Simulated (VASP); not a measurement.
# Ge2Sb2Te5 (P-3m1) in VASP: a series of runs

Ge2Sb2Te5 is run at these levels: PBE; tasks: single point.

Everything below comes from runs of VASP 6.6.1. Logs are shortened: lines on timing, memory, paths and dates and some standing lists are left out, and cuts for length are marked.

### Step 1. The cell of the first run

It takes space group P-3m1 (No. 164, trigonal). Conventional cell: a = 4.293 Å, b = 4.293 Å, c = 17.634 Å, α = 90.00°, β = 90.00°, γ = 120.00°. Within 4.0 Å of Ge (site symmetry 3m) lie 6 Te at 3.00 to 3.02 Å. Within 4.0 Å of Sb (site symmetry 3m) lie 6 Te at 3.01 to 3.21 Å. Within 4.0 Å of Te (site symmetry -3m) lie 6 Ge at 3.02 Å. Within 4.0 Å of Te (site symmetry 3m) lie 3 Ge at 3.00 Å and 3 Sb at 3.21 Å. Within 4.3 Å of Te (site symmetry 3m) lie 3 Sb at 3.01 Å and 9 Te at 4.13 to 4.29 Å.

### Step 2. Single point, PBE

The input, INCAR:

```
SYSTEM = Ge2Sb2Te5
PREC = Accurate ; ENCUT = 500
EDIFF = 1E-6 ; ISMEAR = 0
SIGMA = 0.01 ; LREAL = .False.
LASPH = .True. ; NELM = 120
ALGO = Normal ; ISIF = 2
LWAVE = .False. ; LCHARG = .False.
GGA = PE ; NBANDS = 44
GGA_COMPAT = .False.
```

The input, KPOINTS:

```
regular mesh
0
Gamma
  9 9 2
  0 0 0
```

The input, POSCAR:

```
Ge2Sb2Te5
1.0
    4.2933877925      0.0000000000      0.0000000000
   -2.1466938963      3.7181828966      0.0000000000
    0.0000000000      0.0000000000     17.6337904847
Ge Sb Te
2 2 5
Direct
    0.3333333333      0.6666666667      0.9017876881
    0.6666666667      0.3333333333      0.0982123119
    0.0000000000      0.0000000000      0.6905814104
    0.0000000000      0.0000000000      0.3094185896
    0.0000000000      0.0000000000      0.0000000000
    0.6666666667      0.3333333333      0.8059107430
    0.3333333333      0.6666666667      0.1940892570
    0.3333333333      0.6666666667      0.5935881901
    0.6666666667      0.3333333333      0.4064118099
```

Potentials or basis: VASP PAW PBE potentials, release 64 (Ge_d, Sb, Te).

Started as:

```sh
> cat potpaw_PBE.64/Ge_d/POTCAR potpaw_PBE.64/Sb/POTCAR potpaw_PBE.64/Te/POTCAR > POTCAR
> mpirun -np 1 vasp_std > vasp.out
```

OUTCAR:

```text
SYSTEM = Ge2Sb2Te5
   PREC = Accurate
   ENCUT = 500
   EDIFF = 1E-6
   ISMEAR = 0
   LREAL = .False.
   LASPH = .True.
   NELM = 120
   ISIF = 2
   GGA = PE

 ion  position               nearest neighbor table
   1  0.333  0.667  0.902-   6 3.00   6 3.00   6 3.00   5 3.02   5 3.02   5 3.02
   2  0.667  0.333  0.098-   7 3.00   7 3.00   7 3.00   5 3.02   5 3.02   5 3.02
   3  0.000  0.000  0.691-   8 3.01   8 3.01   8 3.01   6 3.21   6 3.21   6 3.21
   4  0.000  0.000  0.309-   9 3.01   9 3.01   9 3.01   7 3.21   7 3.21   7 3.21
   5  0.000  0.000  0.000-   1 3.02   2 3.02   2 3.02   1 3.02   2 3.02   1 3.02
   6  0.667  0.333  0.806-   1 3.00   1 3.00   1 3.00   3 3.21   3 3.21   3 3.21
   7  0.333  0.667  0.194-   2 3.00   2 3.00   2 3.00   4 3.21   4 3.21   4 3.21
   8  0.333  0.667  0.594-   3 3.01   3 3.01   3 3.01
   9  0.667  0.333  0.406-   4 3.01   4 3.01   4 3.01

  LATTYP: Found a hexagonal cell.
 ALAT       =     4.2933877925
 C/A-ratio  =     4.1071972384

  Lattice vectors:

 A1 = (   4.2933877925,   0.0000000000,   0.0000000000)
 A2 = (  -2.1466938963,   3.7181828966,   0.0000000000)
 A3 = (   0.0000000000,   0.0000000000,  17.6337904847)

Analysis of symmetry for initial positions (statically):
=====================================================================
 Subroutine PRICEL returns:
 Original cell was already a primitive cell.

 Routine SETGRP: Setting up the symmetry group for a
 hexagonal supercell.

 Subroutine GETGRP returns: Found 12 space group operations
 (whereof 12 operations were pure point group operations)
 out of a pool of 24 trial point group operations.

The static configuration has the point symmetry D_3d.

Analysis of symmetry for dynamics (positions and initial velocities):
=====================================================================
 Subroutine PRICEL returns:
 Original cell was already a primitive cell.

 Routine SETGRP: Setting up the symmetry group for a
 hexagonal supercell.

 Subroutine GETGRP returns: Found 12 space group operations
 (whereof 12 operations were pure point group operations)
 out of a pool of 24 trial point group operations.

The dynamic configuration has the point symmetry D_3d.

 Subroutine INISYM returns: Found 12 space group operations
 (whereof 12 operations are pure point group operations),
 and found     1 'primitive' translations

----------------------------------------------------------------------------------------

                                     Primitive cell

  volume of cell :     281.4988

  direct lattice vectors                    reciprocal lattice vectors
     4.293387792  0.000000000  0.000000000     0.232916300  0.134474289  0.000000000
    -2.146693896  3.718182897  0.000000000     0.000000000  0.268948577  0.000000000
     0.000000000  0.000000000 17.633790485     0.000000000  0.000000000  0.056709305

  length of vectors
     4.293387792  4.293387793 17.633790485     0.268948577  0.268948577  0.056709305

  position of ions in fractional coordinates (direct lattice)
     0.333333333  0.666666667  0.901787688
     0.666666667  0.333333333  0.098212312
     0.000000000  0.000000000  0.690581410
     0.000000000  0.000000000  0.309418590
     0.000000000  0.000000000  0.000000000
     0.666666667  0.333333333  0.805910743
     0.333333333  0.666666667  0.194089257
     0.333333333  0.666666667  0.593588190
     0.666666667  0.333333333  0.406411810

  ion indices of the primitive-cell ions
   primitive index   ion index
                 1           1
                 2           2
                 3           3
                 4           4
                 5           5
                 6           6
                 7           7
                 8           8
                 9           9

----------------------------------------------------------------------------------------

 KPOINTS: regular mesh

Automatic generation of k-mesh.
 Grid dimensions read from file:
 generate k-points for:    9    9    2

 Generating k-lattice:

  Cartesian coordinates                     Fractional coordinates (reciprocal lattice)
     0.025879589  0.014941588  0.000000000     0.111111111  0.000000000  0.000000000
     0.000000000  0.029883175  0.000000000     0.000000000  0.111111111  0.000000000
     0.000000000  0.000000000  0.028354652     0.000000000  0.000000000  0.500000000

  Length of vectors
     0.029883175  0.029883175  0.028354652

  Shift w.r.t. Gamma in fractional coordinates (k-lattice)
     0.000000000  0.000000000  0.000000000

 Subroutine IBZKPT returns following result:
 ===========================================

 Found     24 irreducible k-points:

 Following reciprocal coordinates:
            Coordinates               Weight
  0.000000  0.000000  0.000000      1.000000
  0.111111  0.000000  0.000000      6.000000
  0.222222  0.000000  0.000000      6.000000
  0.333333  0.000000  0.000000      6.000000
  0.444444  0.000000  0.000000      6.000000
  0.111111  0.111111  0.000000      6.000000
[... 16 lines left out ...]
  0.333333  0.222222  0.500000     12.000000
  0.333333  0.333333  0.500000      2.000000
   k-points           NKPTS =     24   k-points in BZ     NKDIM =     24   number of bands    NBANDS=     44
   number of dos      NEDOS =    301   number of ions     NIONS =      9
   total plane-waves  NPLWV = 143360
   dimension x,y,z NGX =    32 NGY =   32 NGZ =  140
   dimension x,y,z NGXF=    64 NGYF=   64 NGZF=  280
   ions per type =               2   2   5
   NGX,Y,Z   is equivalent  to a cutoff of  12.39, 12.39, 13.20 a.u.
   NGXF,Y,Z  is equivalent  to a cutoff of  24.78, 24.78, 26.40 a.u.
 SYSTEM =  Ge2Sb2Te5
   PREC   = accura    normal or accurate (medium, high low for compatibility)
   ISTART =      0    job   : 0-new  1-cont  2-samecut
   ICHARG =      2    charge: 1-file 2-atom 10-const
   ISPIN  =      1    spin polarized calculation?
   LNONCOLLINEAR =      F non collinear calculations
   LSORBIT =      F    spin-orbit coupling
   LASPH  =      T    aspherical Exc in radial PAW
   ENCUT  =  500.0 eV  36.75 Ry    6.06 a.u.   7.83  7.83 32.15*2*pi/ulx,y,z
   NELM   =    120;   NELMIN=  2; NELMDL= -5     # of ELM steps
   EDIFF  = 0.1E-05   stopping-criterion for ELM
   LREAL  =      F    real-space projection
   EDIFFG = 0.1E-04   stopping-criterion for IOM
   NSW    =      0    number of steps for IOM
   IBRION =     -1    ionic relax: 0-MD 1-quasi-New 2-CG
   NFREE  =      0    steps in history (QN), initial steepest desc. (CG)
   ISIF   =      2    stress and relaxation
   ISYM   =      2    0-nonsym 1-usesym 2-fastsym
   POTIM  = 0.5000    time-step for ionic-motion
   TEBEG  =    0.0;   TEEND  =   0.0 temperature during run
   PSTRESS=    0.0 pullay stress
   NELECT =      68.0000    total number of electrons
   NUPDOWN=      -1.0000    fix difference up-down
   EMIN   =  10.00;   EMAX   =-10.00  energy-range for DOS
   EFERMI =   0.00;   METHOD = LEGACY
   ISMEAR =     0;   SIGMA  =   0.01  broadening in eV -4-tet -1-fermi 0-gaus
   EFERMI_NEDOS =   21; number of points for ismear=-14 and -15
   IALGO  =     38    algorithm
   IMIX   =      4    mixing-type and parameters
     AMIX     =   0.40;   BMIX     =  1.00
     AMIX_MAG =   1.60;   BMIX_MAG =  1.00
  volume/ion in A,a.u.               =      31.28       211.07
  Fermi-wavevector in a.u.,A,eV,Ry     =   1.019574  1.926716 14.143693  1.039532
  Thomas-Fermi vector in A             =   2.153096
   LORBIT       =      0    0 simple, 1 ext, 2 COOP (PROOUT), +10 PAW based schemes
   GGA     = PE    functional components
   LHFCALC =     F    Hartree Fock is set to
   AEXX    =    0.0000 exact exchange contribution
   IVDW    =     0    specifies the selected vdW correction
   LEPSILON=     F    determine dielectric tensor
   LRPA    =     F    only Hartree local field effects (RPA)
 non-spin polarized calculation
 Gauss-broadening in eV      SIGMA  =   0.01
  energy-cutoff  :      500.00
  volume of cell :      281.50
 maximum number of plane-waves:      7194
 NGX is ok and might be reduce to    32

 number of electron      68.0000014 magnetization

 Free energy of the ion-electron system (eV)
  ---------------------------------------------------
  ext. energy  EPLUGINS =         0.00000000
  ---------------------------------------------------
  free energy    TOTEN  =       -33.99805269 eV

  energy without entropy =      -33.99805269  energy(sigma->0) =      -33.99805269

 E-fermi :   5.7497     XC(G=0):  -9.2514

 val. band max:        5.6317394320   @ k =   0.0000   0.0000   0.0000
 cond. band min:       6.2083090470   @ k =   0.0000   0.0000   0.0000
 fundamental gap:      0.5765696150
 Fermi energy:         5.7496577823

 k-point     1 :       0.0000    0.0000    0.0000
  band No.  band energies     occupation
      1     -19.0641      2.00000
      2     -19.0641      2.00000
      3     -19.0635      2.00000
      4     -19.0635      2.00000
      5     -19.0601      2.00000
      6     -19.0598      2.00000
[... 36 lines left out ...]
     43       7.5424      0.00000
     44       8.6133      0.00000

 k-point     2 :       0.1111    0.0000    0.0000
  band No.  band energies     occupation
      1     -19.0644      2.00000
      2     -19.0641      2.00000
      3     -19.0637      2.00000
      4     -19.0634      2.00000
      5     -19.0599      2.00000
      6     -19.0597      2.00000
[... 36 lines left out ...]
     43       8.0161      0.00000
     44       8.7834      0.00000

 k-point     3 :       0.2222    0.0000    0.0000
  band No.  band energies     occupation
      1     -19.0653      2.00000
      2     -19.0642      2.00000
      3     -19.0640      2.00000
      4     -19.0631      2.00000
      5     -19.0597      2.00000
      6     -19.0594      2.00000
[... 976 lines left out ...]
     43       9.8176      0.00000
     44      10.0128      0.00000

 k-point    24 :       0.3333    0.3333    0.5000
  band No.  band energies     occupation
      1     -19.0658      2.00000
      2     -19.0648      2.00000
      3     -19.0648      2.00000
      4     -19.0635      2.00000
      5     -19.0587      2.00000
      6     -19.0587      2.00000
[... 36 lines left out ...]
     43       9.8010      0.00000
     44      10.7885      0.00000

------------------------ aborting loop because EDIFF is reached ----------------------------------------

  FORCE on cell =-STRESS in cart. coord.  units (eV):
  Direction    XX          YY          ZZ          XY          YZ          ZX
  --------------------------------------------------------------------------------------
  -------------------------------------------------------------------------------------
  Total       -0.4017034     -0.4017034     -0.3456700      0.0000000     -0.0000000      0.0000000
  in kB       -2.2863331     -2.2863331     -1.9674141      0.0000000     -0.0000000      0.0000000
  external PRESSURE =      -2.1800267 kB  Pullay stress =       0.0000000 kB

 VOLUME and BASIS-vectors are now :
 -----------------------------------------------------------------------------
  energy-cutoff  :      500.00
  volume of cell :      281.50
      direct lattice vectors                 reciprocal lattice vectors
     4.293387792  0.000000000  0.000000000     0.232916300  0.134474289  0.000000000
    -2.146693896  3.718182897  0.000000000     0.000000000  0.268948577  0.000000000
     0.000000000  0.000000000 17.633790485     0.000000000  0.000000000  0.056709305

 POSITION                                       TOTAL-FORCE (eV/Angst)
 -----------------------------------------------------------------------------------
     -0.00000      2.47879     15.90194         0.000000      0.000000     -0.006464
      2.14669      1.23939      1.73186        -0.000000     -0.000000      0.006464
      0.00000      0.00000     12.17757         0.000000      0.000000      0.016802
      0.00000      0.00000      5.45622         0.000000      0.000000     -0.016802
      0.00000      0.00000      0.00000         0.000000      0.000000      0.000000
      2.14669      1.23939     14.21126         0.000000     -0.000000     -0.011047
     -0.00000      2.47879      3.42253         0.000000      0.000000      0.011047
     -0.00000      2.47879     10.46721         0.000000      0.000000     -0.012951
      2.14669      1.23939      7.16658         0.000000     -0.000000      0.012951
 -----------------------------------------------------------------------------------
    total drift:                                0.000000      0.000000      0.000000

  FREE ENERGIE OF THE ION-ELECTRON SYSTEM (eV)
  ---------------------------------------------------
  free  energy   TOTEN  =       -33.9980526869 eV

  energy  without entropy=      -33.9980526869  energy(sigma->0) =      -33.99805269
```

Wall time 17 min (1 thread of Oxide Virtual Turin-like, shared host); peak memory 0.49 GiB.

Results:

```
Free energy            : -33.9981 eV
Pressure               : -0.2 GPa
Largest force          : 0.017 eV/Å
Band gap on the k mesh : 0.58 eV
```

Forces in eV/Å, atoms in the order of the input:
```
Ge   0.000  0.000 -0.006
Ge   0.000  0.000  0.006
Sb   0.000  0.000  0.017
Sb   0.000  0.000 -0.017
Te   0.000  0.000  0.000
Te   0.000  0.000 -0.011
Te   0.000  0.000  0.011
Te   0.000  0.000 -0.013
Te   0.000  0.000  0.013
```

Levels at points of the mesh, in eV from the valence-band top:
```tsv
k point	band 32	band 33	band 34	band 35	band 36	band 37
(0.00, 0.00, 0.00)	-0.85	-0.58	0.00	0.58	0.62	0.62
(0.00, 0.00, 0.50)	-1.06	-0.42	-0.10	0.68	0.71	0.71
```

Caveat: spin-orbit coupling is left out, which moves the levels of the heavy elements; this functional lacks dispersion, which binds layers or chains, so the pressure and a relaxed spacing across them are unreliable. A k mesh can miss the band edges.

(Continued in part 2 of 2.)
